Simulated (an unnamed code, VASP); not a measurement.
One calculation of SiC, two programs

```
CELL_PARAMETERS angstrom
0.00000 0.00000 -5.04834
-4.61295 -2.66329 0.00000
0.00000 5.32657 0.00000
ATOMIC_POSITIONS crystal
Si 0.50040 0.66667 0.66667
Si 0.50040 0.00000 0.33333
Si 0.50040 0.33333 0.00000
Si 0.00040 0.33333 0.33333
Si 0.00040 0.66667 0.00000
Si 0.00040 0.00000 0.66667
C 0.12460 0.66667 0.66667
C 0.12460 0.00000 0.33333
C 0.12460 0.33333 0.00000
C 0.62460 0.33333 0.33333
C 0.62460 0.66667 0.00000
C 0.62460 0.00000 0.66667
```

Alike in both runs: functional r2SCAN; k mesh 6 × 6 × 6; occupations gaussian, width 0.02 eV; no spin polarisation.

The unnamed code relaxed the structure, and its values are those at the end. VASP's run is a single point on that final structure, the one shown.

```csv
,VASP,unnamed code
version,VASP 6.6.1,unnamed code
potentials or method,"VASP PAW PBE potentials, release 64 (Si, C)","scalar-relativistic, plane waves, PAW"
plane-wave cutoff (eV),660,500
valence electrons in the cell,48,48
```

|  | VASP | unnamed code | unnamed code less VASP |
| --- | --- | --- | --- |
| gap on the k mesh at the Fermi level (eV) | 2.66 | 2.65 | -0.009 |
| least direct gap on the mesh (eV) | 2.66 | 2.65 | -0.009 |
| pressure (GPa) | -0.4 | 0.0 | +0.41 |

VASP's potentials were made for PBE, not for r2SCAN.

Time and hardware:

- unnamed code: 12 s of wall time on 2 threads of an Intel Xeon 6975P-C (Granite Rapids), started by `dft run input.yaml --threads 2 --pin off --max-ram 5120MiB --backend cpu --events-out ev --progress --plain --runs-dir out`.

Each time is that of a single run on a host shared with other jobs, which can slow it. The unnamed code's time covers its whole relaxation, of 2 steps. The unnamed code was a development build.
